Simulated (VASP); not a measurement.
# HPt12 in VASP: further runs

Runs on HPt12. Level: PBE. Tasks: single point.

All numbers are computed with VASP 6.6.1; they aren't measurements. Logs are shortened: lines on timing, memory, paths and dates and some standing lists are left out, and cuts for length are marked.

**1. The cell of the first run**

The cell holds a slab with vacuum, 13 atoms: a = 5.615 Å, b = 5.615 Å, c = 20.852 Å, α = 90.00°, β = 90.00°, γ = 90.00°.

**2. Single point, PBE, collinear spin**

INCAR reads:

```
SYSTEM = HPt12
PREC     = Accurate       ! precision mode
ENCUT    = 520            ! plane-wave cutoff, eV
EDIFF    = 1E-7           ! SCF threshold, eV
ISMEAR   = 0              ! smearing method
SIGMA    = 0.1            ! smearing width, eV
LREAL    = .FALSE.        ! projectors in reciprocal space
LASPH    = .TRUE.         ! aspherical terms in the spheres
NELM     = 150            ! most SCF steps
ALGO     = Normal         ! electronic algorithm
ISIF     = 2              ! what is computed and relaxed
LWAVE    = .FALSE.        ! write WAVECAR
LCHARG   = .FALSE.        ! write CHGCAR
ISPIN    = 2              ! spin polarisation
MAGMOM   = 0 0 0 0 0 0 0 0 0 0 0 0 1 ! initial moments
LORBIT   = 11             ! projections on sites
LMAXMIX  = 4              ! l up to which the mixer works
LDIPOL   = .TRUE.       
IDIPOL   = 3            
DIPOL    = 0.5 0.5 0.292
GGA      = PE             ! functional
NBANDS   = 76             ! bands
KPAR     = 4
```

KPOINTS reads:

```
regular mesh
0
G
  5 5 1
  0 0 0
```

POSCAR reads:

```
HPt12
1.0
    5.6145835605      0.0000000000      0.0000000000
    0.0000000000      5.6145835605      0.0000000000
    0.0000000000      0.0000000000     20.8516597862
Pt H
12 1
Direct
    0.2500000000      0.2500000000      0.1918312519
    0.2500000000      0.7500000000      0.1918312519
    0.7500000000      0.2500000000      0.1918312519
    0.7500000000      0.7500000000      0.1918312519
    0.0000000000      0.0000000000      0.2842219789
    0.0000000000      0.5000000000      0.2842219789
    0.5000000000      0.0000000000      0.2842219789
    0.5000000000      0.5000000000      0.2842219789
    0.2500000000      0.2500000000      0.3765484315
    0.2500000000      0.7500000000      0.3765484315
    0.7500000000      0.2500000000      0.3765484315
    0.7500000000      0.7500000000      0.3765484315
    0.5000000000      0.5000000000      0.3875787285
```

Potentials or basis: VASP PAW PBE potentials, release 64 (Pt, H).

Launch:

```
> cat potpaw_PBE.64/Pt/POTCAR potpaw_PBE.64/H/POTCAR > POTCAR
> mpirun -np 4 vasp_std > vasp.out
```

OUTCAR:

```text
SYSTEM = HPt12
   PREC = Accurate
   ENCUT = 520
   EDIFF = 1E-7
   ISMEAR = 0
   LREAL = .FALSE.
   LASPH = .TRUE.
   NELM = 150
   ISIF = 2
   ISPIN = 2
   LORBIT = 11
   GGA = PE

 ion  position               nearest neighbor table
   1  0.250  0.250  0.192-   5 2.77   6 2.77   7 2.77   8 2.77   2 2.81   3 2.81   2 2.81   3 2.81

   2  0.250  0.750  0.192-   5 2.77   6 2.77   7 2.77   8 2.77   1 2.81   4 2.81   1 2.81   4 2.81

   3  0.750  0.250  0.192-   5 2.77   6 2.77   7 2.77   8 2.77   1 2.81   4 2.81   4 2.81   1 2.81

   4  0.750  0.750  0.192-   5 2.77   6 2.77   7 2.77   8 2.77   2 2.81   3 2.81   3 2.81   2 2.81

   5  0.000  0.000  0.284-   9 2.77  10 2.77  11 2.77  12 2.77   1 2.77   2 2.77   3 2.77   4 2.77
                             6 2.81   7 2.81   6 2.81   7 2.81
   6  0.000  0.500  0.284-   9 2.77  10 2.77  11 2.77  12 2.77   1 2.77   2 2.77   3 2.77   4 2.77
                             5 2.81   8 2.81   5 2.81   8 2.81
   7  0.500  0.000  0.284-   9 2.77  10 2.77  11 2.77  12 2.77   1 2.77   2 2.77   3 2.77   4 2.77
                             5 2.81   8 2.81   8 2.81   5 2.81
   8  0.500  0.500  0.284-  13 2.16  10 2.77  11 2.77  12 2.77   9 2.77   2 2.77   3 2.77   4 2.77
                             1 2.77   7 2.81   6 2.81   7 2.81   6 2.81
   9  0.250  0.250  0.377-  13 2.00   6 2.77   7 2.77   8 2.77   5 2.77  11 2.81  10 2.81  10 2.81
                            11 2.81
  10  0.250  0.750  0.377-  13 2.00   6 2.77   7 2.77   8 2.77   5 2.77  12 2.81   9 2.81   9 2.81
                            12 2.81
  11  0.750  0.250  0.377-  13 2.00   6 2.77   7 2.77   8 2.77   5 2.77  12 2.81   9 2.81  12 2.81
                             9 2.81
  12  0.750  0.750  0.377-  13 2.00   6 2.77   7 2.77   8 2.77   5 2.77  11 2.81  10 2.81  11 2.81
                            10 2.81
  13  0.500  0.500  0.388-   9 2.00  10 2.00  11 2.00  12 2.00   8 2.16

  LATTYP: Found a simple tetragonal cell.
 ALAT       =     5.6145835605
 C/A-ratio  =     3.7138390695

  Lattice vectors:

 A1 = (   5.6145835605,   0.0000000000,   0.0000000000)
 A2 = (   0.0000000000,   5.6145835605,   0.0000000000)
 A3 = (   0.0000000000,   0.0000000000,  20.8516597862)

Analysis of symmetry for initial positions (statically):
=====================================================================
 Subroutine PRICEL returns:
 Original cell was already a primitive cell.

 Routine SETGRP: Setting up the symmetry group for a
 simple tetragonal supercell.

 Subroutine GETGRP returns: Found  8 space group operations
 (whereof  8 operations were pure point group operations)
 out of a pool of 16 trial point group operations.

The static configuration has the point symmetry C_4v.

Analysis of symmetry for dynamics (positions and initial velocities):
=====================================================================
 Subroutine PRICEL returns:
 Original cell was already a primitive cell.

 Routine SETGRP: Setting up the symmetry group for a
 simple tetragonal supercell.

 Subroutine GETGRP returns: Found  8 space group operations
 (whereof  8 operations were pure point group operations)
 out of a pool of 16 trial point group operations.

The dynamic configuration has the point symmetry C_4v.

Analysis of structural, dynamic, and magnetic symmetry:
=====================================================================
 Subroutine PRICEL returns:
 Original cell was already a primitive cell.

 Routine SETGRP: Setting up the symmetry group for a
 simple tetragonal supercell.

 Subroutine GETGRP returns: Found  8 space group operations
 (whereof  8 operations were pure point group operations)
 out of a pool of 16 trial point group operations.

The overall configuration has the point symmetry C_4v.

 Subroutine INISYM returns: Found  8 space group operations
 (whereof  8 operations are pure point group operations),
 and found     1 'primitive' translations

----------------------------------------------------------------------------------------

                                     Primitive cell

  volume of cell :     657.3183

  direct lattice vectors                    reciprocal lattice vectors
     5.614583560  0.000000000  0.000000000     0.178107599  0.000000000  0.000000000
     0.000000000  5.614583560  0.000000000     0.000000000  0.178107599  0.000000000
     0.000000000  0.000000000 20.851659786     0.000000000  0.000000000  0.047957813

  length of vectors
     5.614583560  5.614583560 20.851659786     0.178107599  0.178107599  0.047957813

  position of ions in fractional coordinates (direct lattice)
     0.250000000  0.250000000  0.191831252
     0.250000000  0.750000000  0.191831252
     0.750000000  0.250000000  0.191831252
[... 77 lines left out ...]
   ENCUT  =  520.0 eV  38.22 Ry    6.18 a.u.  10.44 10.44 38.77*2*pi/ulx,y,z
   NELM   =    150;   NELMIN=  2; NELMDL= -5     # of ELM steps
   EDIFF  = 0.1E-06   stopping-criterion for ELM
[... 47 lines left out ...]
  ---------------------------------------------------
  ext. energy  EPLUGINS =         0.00000000
  ---------------------------------------------------
  free energy    TOTEN  =       -69.44296309 eV

  energy without entropy =      -69.31016483  energy(sigma->0) =      -69.37656396

 E-fermi :  -0.9845     XC(G=0):  -4.6825

 val. band max:       -0.9870502366   @ k =   0.0000   0.0000   0.0000
 cond. band min:      -0.9705556875   @ k =   0.4000   0.4000   0.0000
 fundamental gap:      0.0164945491
 Fermi energy:        -0.9845438127

 spin component 1

 k-point     1 :       0.0000    0.0000    0.0000
  band No.  band energies     occupation
      1     -10.3448      1.00000
      2      -8.8314      1.00000
      3      -7.4925      1.00000
      4      -7.4607      1.00000
      5      -7.2879      1.00000
      6      -7.2879      1.00000
[... 439 lines left out ...]
     71       2.4841      0.00000
     72       3.2622      0.00000
 Fermi energy:        -0.9845438127

 spin component 2

 k-point     1 :       0.0000    0.0000    0.0000
  band No.  band energies     occupation
      1     -10.3448      1.00000
      2      -8.8314      1.00000
      3      -7.4925      1.00000
      4      -7.4607      1.00000
      5      -7.2879      1.00000
      6      -7.2879      1.00000
[... 439 lines left out ...]
     71       2.4841      0.00000
     72       3.2622      0.00000
 [bands above 72 left out]

------------------------ aborting loop because EDIFF is reached ----------------------------------------

 vacuum level on the upper side and lower side of the slab       (xc-potential included)        -0.101        -0.059

  FORCE on cell =-STRESS in cart. coord.  units (eV):
  Direction    XX          YY          ZZ          XY          YZ          ZX
  --------------------------------------------------------------------------------------
  -------------------------------------------------------------------------------------
  Total      -11.0070779    -11.0070779      2.4889522      0.0000000      0.0000000      0.0000000
  in kB      -26.8291487    -26.8291487      6.0666845      0.0000000      0.0000000      0.0000000
  external PRESSURE =     -15.8638710 kB  Pullay stress =       0.0000000 kB

 VOLUME and BASIS-vectors are now :
 -----------------------------------------------------------------------------
  energy-cutoff  :      520.00
  volume of cell :      657.32
      direct lattice vectors                 reciprocal lattice vectors
     5.614583560  0.000000000  0.000000000     0.178107599  0.000000000  0.000000000
     0.000000000  5.614583560  0.000000000     0.000000000  0.178107599  0.000000000
     0.000000000  0.000000000 20.851659786     0.000000000  0.000000000  0.047957813

 POSITION                                       TOTAL-FORCE (eV/Angst)
 -----------------------------------------------------------------------------------
      1.40365      1.40365      4.00000        -0.007608     -0.007608     -0.002474
      1.40365      4.21094      4.00000        -0.007608      0.007608     -0.002474
      4.21094      1.40365      4.00000         0.007608     -0.007608     -0.002474
      4.21094      4.21094      4.00000         0.007608      0.007608     -0.002474
      0.00000      0.00000      5.92650        -0.000000     -0.000000      0.149563
      0.00000      2.80729      5.92650         0.000000     -0.000000     -0.295888
      2.80729      0.00000      5.92650         0.000000     -0.000000     -0.295888
      2.80729      2.80729      5.92650         0.000000     -0.000000     -0.849672
      1.40365      1.40365      7.85166        -0.207784     -0.207784      0.173762
      1.40365      4.21094      7.85166        -0.207784      0.207784      0.173762
      4.21094      1.40365      7.85166         0.207784     -0.207784      0.173762
      4.21094      4.21094      7.85166         0.207784      0.207784      0.173762
      2.80729      2.80729      8.08166         0.000000     -0.000000      0.606734
 -----------------------------------------------------------------------------------
    total drift:                                0.000000     -0.000000      0.000035

  FREE ENERGIE OF THE ION-ELECTRON SYSTEM (eV)
  ---------------------------------------------------
  free  energy   TOTEN  =       -69.4429630939 eV

  energy  without entropy=      -69.3101648314  energy(sigma->0) =      -69.37656396

 vacuum level on the upper side and lower side of the slab         4.597         4.635

 total charge

# of ion       s       p       d       tot
------------------------------------------
    1        0.615   0.397   8.034   9.047
    2        0.615   0.397   8.034   9.047
    3        0.615   0.397   8.034   9.047
    4        0.615   0.397   8.034   9.047
    5        0.618   0.590   8.015   9.223
    6        0.617   0.583   8.021   9.220
    7        0.617   0.583   8.021   9.220
    8        0.609   0.591   8.048   9.248
    9        0.610   0.434   8.067   9.112
   10        0.610   0.434   8.067   9.112
   11        0.610   0.434   8.067   9.112
   12        0.610   0.434   8.067   9.112
   13        0.447   0.032   0.000   0.479
--------------------------------------------------
tot          7.808   5.705  96.510 110.024

 magnetization (x)

# of ion       s       p       d       tot
------------------------------------------
    1        0.000   0.000  -0.000  -0.000
    2        0.000   0.000  -0.000  -0.000
    3        0.000   0.000  -0.000  -0.000
    4        0.000   0.000  -0.000  -0.000
    5        0.000   0.000  -0.000  -0.000
    6        0.000   0.000  -0.000  -0.000
    7        0.000   0.000  -0.000  -0.000
    8        0.000   0.000  -0.000  -0.000
    9        0.000   0.000  -0.000  -0.000
   10        0.000   0.000  -0.000  -0.000
   11        0.000   0.000  -0.000  -0.000
   12        0.000   0.000  -0.000  -0.000
   13       -0.000  -0.000   0.000  -0.000
--------------------------------------------------
tot          0.000   0.000  -0.000  -0.000
```

Wall time 26 min (4 MPI ranks of AMD EPYC 7R43 (Zen 3), shared host); peak memory 1 GiB.

Results:

```
Free energy                                           : -69.4430 eV
Largest force                                         : 0.850 eV/Å
Net moment                                            : 0.00 μB per cell
Valence electrons inside the program's atomic spheres : Pt 9.05, 9.22, 9.25, 9.11 (each value once); H 0.48
```

Forces on the atoms (eV/Å):
```
Pt  -0.008 -0.008 -0.002
Pt  -0.008  0.008 -0.002
Pt   0.008 -0.008 -0.002
Pt   0.008  0.008 -0.002
Pt   0.000  0.000  0.150
Pt   0.000  0.000 -0.296
Pt   0.000  0.000 -0.296
Pt   0.000  0.000 -0.850
Pt  -0.208 -0.208  0.174
Pt  -0.208  0.208  0.174
Pt   0.208 -0.208  0.174
Pt   0.208  0.208  0.174
H    0.000  0.000  0.607
```

Levels at points of the mesh, in eV from the Fermi level:
Spin up:
```
           k point  band 56  band 57  band 58  band 59  band 60  band 61  band 62  band 63  band 64  band 65
(0.00, 0.00, 0.00)    -0.11     0.00     0.03     0.04     0.11     0.11     0.35     0.72     0.75     0.84
```
Spin down:
| k point | band 56 | band 57 | band 58 | band 59 | band 60 | band 61 | band 62 | band 63 | band 64 | band 65 |
| --- | --- | --- | --- | --- | --- | --- | --- | --- | --- | --- |
| (0.00, 0.00, 0.00) | -0.11 | 0.00 | 0.03 | 0.04 | 0.11 | 0.11 | 0.35 | 0.72 | 0.75 | 0.84 |

Caveat: spin-orbit coupling is left out, which moves the levels of the heavy elements.

**3. Single point, PBE, collinear spin**

INCAR reads:

```
SYSTEM = HPt12
PREC = Accurate ; ENCUT = 520
EDIFF = 1E-6 ; ISMEAR = 0
SIGMA = 0.1 ; LREAL = .False.
LASPH = .True. ; NELM = 150
ALGO = Fast ; ISIF = 2
LWAVE = .False. ; LCHARG = .True.
ISPIN = 2 ; MAGMOM = 0 0 0 0 0 0 0 0 0 0 0 0 1
LORBIT = 11 ; LMAXMIX = 4
LDIPOL = .True. ; IDIPOL = 3
DIPOL = 0.5 0.5 0.294 ; GGA = PE
LVHAR = .True. ; LVACPOTAV = .True.
NBANDS = 76 ; KPAR = 4
```

KPOINTS reads:

```
Automatic mesh
0
Gamma
  5 5 1
  0 0 0
```

Changes to POSCAR since step 2:

```diff
@@ -20,2 +20,2 @@
     0.7500000000      0.7500000000      0.3765484315
-    0.5000000000      0.5000000000      0.3875787285
+    0.5000000000      0.5000000000      0.4134759475
```

Potentials or basis: VASP PAW PBE potentials, release 64 (Pt, H).

Launch:

```
> cat potpaw_PBE.64/Pt/POTCAR potpaw_PBE.64/H/POTCAR > POTCAR
> mpirun -np 4 vasp_std > vasp.out
```

Wall time 15 min (4 MPI ranks of Oxide Virtual Turin-like, shared host); peak memory 1.1 GiB.

Results (log left out):

```yaml
Free_energy: -69.5385 eV
Largest_force: 0.531 eV/Å
Net_moment: 0.00 μB per cell
Valence_electrons_inside_the_program's_atomic_spheres: Pt 9.05, 9.22, 9.09 (each value once); H 0.43
```

Forces in eV/Å, atoms in the order of the input:
```
Pt  -0.022 -0.022 -0.020
Pt  -0.022  0.022 -0.020
Pt   0.022 -0.022 -0.020
Pt   0.022  0.022 -0.020
Pt   0.000  0.000  0.364
Pt   0.000  0.000 -0.255
Pt   0.000  0.000 -0.255
Pt   0.000  0.000 -0.531
Pt   0.104  0.104  0.284
Pt   0.104 -0.104  0.284
Pt  -0.104  0.104  0.284
Pt  -0.104 -0.104  0.284
H    0.000  0.000 -0.381
```

Levels at points of the mesh, in eV from the Fermi level:
Spin up:
```csv
k point,band 58,band 59,band 60,band 61,band 62,band 63
"(0.00, 0.00, 0.00)",0.05,0.09,0.11,0.11,0.35,0.74
```
Spin down:
| k point | band 57 | band 58 | band 59 | band 60 | band 61 | band 62 | band 63 | band 64 |
| --- | --- | --- | --- | --- | --- | --- | --- | --- |
| (0.00, 0.00, 0.00) | 0.02 | 0.05 | 0.09 | 0.11 | 0.11 | 0.35 | 0.74 | 0.75 |

Caveat: spin-orbit coupling is left out, which moves the levels of the heavy elements.

**4. Single point, PBE, collinear spin**

INCAR reads:

```
SYSTEM = HPt12
PREC = Accurate
ENCUT = 520
EDIFF = 1E-6
ISMEAR = 0
SIGMA = 0.1
LREAL = .FALSE.
LASPH = .TRUE.
NELM = 150
ALGO = Normal
ISIF = 2
LWAVE = .FALSE.
LCHARG = .FALSE.
ISPIN = 2
MAGMOM = 0 0 0 0 0 0 0 0 0 0 0 0 1
LORBIT = 11
LMAXMIX = 4
LDIPOL = .TRUE.
IDIPOL = 3
DIPOL = 0.5 0.5 0.296
GGA = PE
NBANDS = 76
KPAR = 4
```

KPOINTS reads:

```
Automatic mesh
0
G
  5 5 1
  0 0 0
```

Changes to POSCAR since step 3:

```diff
@@ -20,2 +20,2 @@
     0.7500000000      0.7500000000      0.3765484315
-    0.5000000000      0.5000000000      0.4134759475
+    0.5000000000      0.5000000000      0.4388935883
```

Launch:

```
> cat potpaw_PBE.64/Pt/POTCAR potpaw_PBE.64/H/POTCAR > POTCAR
> mpirun -np 4 vasp_std > vasp.out
```

Wall time 16 min (4 MPI ranks of Oxide Virtual Turin-like, shared host); peak memory 1.1 GiB.

The run converged. Its results:

| Property | Result |
| --- | --- |
| Free energy | -69.0233 eV |
| Largest force | 1.470 eV/Å |
| Net moment | 0.00 μB per cell |
| Valence electrons inside the program's atomic spheres | Pt 9.05, 9.22 (each value once); H 0.38 |

Forces on the atoms (eV/Å):
```
Pt  -0.032 -0.032 -0.022
Pt  -0.032  0.032 -0.022
Pt   0.032 -0.032 -0.022
Pt   0.032  0.032 -0.022
Pt   0.000  0.000  0.465
Pt   0.000  0.000 -0.228
Pt   0.000  0.000 -0.228
Pt   0.000  0.000 -0.307
Pt   0.194  0.194  0.464
Pt   0.194 -0.194  0.464
Pt  -0.194  0.194  0.464
Pt  -0.194 -0.194  0.464
H    0.000  0.000 -1.470
```

Levels at points of the mesh, in eV from the Fermi level:
Spin up:
| k point | band 58 | band 59 | band 60 | band 61 | band 62 | band 63 |
| --- | --- | --- | --- | --- | --- | --- |
| (0.00, 0.00, 0.00) | 0.06 | 0.11 | 0.11 | 0.25 | 0.34 | 0.76 |
Spin down:
| k point | band 56 | band 57 | band 58 | band 59 | band 60 | band 61 | band 62 | band 63 | band 64 | band 65 |
| --- | --- | --- | --- | --- | --- | --- | --- | --- | --- | --- |
| (0.00, 0.00, 0.00) | -0.01 | 0.02 | 0.06 | 0.11 | 0.11 | 0.25 | 0.34 | 0.76 | 0.77 | 0.84 |

Caveat: spin-orbit coupling is left out, which moves the levels of the heavy elements.

**5. Single point, PBE, collinear spin**

INCAR reads:

```
  PREC = Accurate
  ENCUT = 520
  EDIFF = 1E-6
  ISMEAR = 0
  SIGMA = 0.1
  LREAL = False
  LASPH = True
  NELM = 150
  ALGO = Normal
  ISIF = 2
  LWAVE = False
  LCHARG = False
  ISPIN = 2
  MAGMOM = 0 0 0 0 0 0 0 0 0 0 0 0 1
  LORBIT = 11
  LMAXMIX = 4
  LDIPOL = True
  IDIPOL = 3
  DIPOL = 0.5 0.5 0.298
  GGA = PE
  NBANDS = 76
  KPAR = 4
```

KPOINTS reads:

```
Automatic mesh
0
Gamma
  5 5 1
```

Changes to POSCAR since step 4:

```diff
@@ -20,2 +20,2 @@
     0.7500000000      0.7500000000      0.3765484315
-    0.5000000000      0.5000000000      0.4388935883
+    0.2500000000      0.2500000000      0.4643112292
```

Launch:

```
> cat potpaw_PBE.64/Pt/POTCAR potpaw_PBE.64/H/POTCAR > POTCAR
> mpirun -np 4 vasp_std > vasp.out
```

Wall time 17 min (4 MPI ranks of Oxide Virtual Turin-like, shared host); peak memory 1.1 GiB.

The run converged. Its results:

| Quantity | Value |
| --- | --- |
| Free energy | -69.3410 eV |
| Largest force | 3.012 eV/Å |
| Net moment | 0.00 μB per cell |
| Valence electrons inside the program's atomic spheres | Pt 9.04, 9.06, 9.22, 9.13, 9.05 (each value once); H 0.43 |

Forces in eV/Å, atoms in the order of the input:
```
Pt   0.000  0.000  0.063
Pt   0.000  0.000  0.012
Pt   0.000  0.000  0.012
Pt   0.000  0.000 -0.190
Pt  -0.039 -0.039 -0.111
Pt  -0.039  0.039 -0.111
Pt   0.039 -0.039 -0.111
Pt   0.039  0.039 -0.111
Pt   0.000  0.000  3.012
Pt   0.000  0.000 -0.048
Pt   0.000  0.000 -0.048
Pt   0.000  0.000  0.141
H    0.000  0.000 -2.509
```

Levels at points of the mesh, in eV from the Fermi level:
Spin up:
| k point | band 58 | band 59 | band 60 | band 61 | band 62 | band 63 |
| --- | --- | --- | --- | --- | --- | --- |
| (0.00, 0.00, 0.00) | 0.07 | 0.12 | 0.12 | 0.34 | 0.77 | 0.77 |
Spin down:
```tsv
k point	band 56	band 57	band 58	band 59	band 60	band 61	band 62	band 63	band 64	band 65
(0.00, 0.00, 0.00)	0.00	0.00	0.07	0.12	0.12	0.34	0.77	0.77	0.78	0.84
```

Caveat: spin-orbit coupling is left out, which moves the levels of the heavy elements.

**6. Overview**

| cell | gap on the mesh (eV) | moment (μB) | largest force (eV/Å) |
| --- | --- | --- | --- |
| as given, atomic positions A | none | 0.00 | 0.85 |
| as given, atomic positions B | none | 0.00 | 0.53 |
| as given, atomic positions C | none | 0.00 | 1.47 |
| as given, atomic positions D | none | 0.00 | 3.01 |

Alike in all rows: task single point; level PBE; potentials or basis VASP PAW PBE potentials, release 64 (Pt, H); spin collinear; k mesh 5 × 5 × 1; cutoff (eV) 520; smearing gaussian 0.1 eV.

Caveats: spin-orbit coupling is left out, which moves the levels of the heavy elements.

Absolute energies hang on the potentials; compare differences alone.

The gap in the log of VASP goes by the Fermi energy; the results here count the filled bands.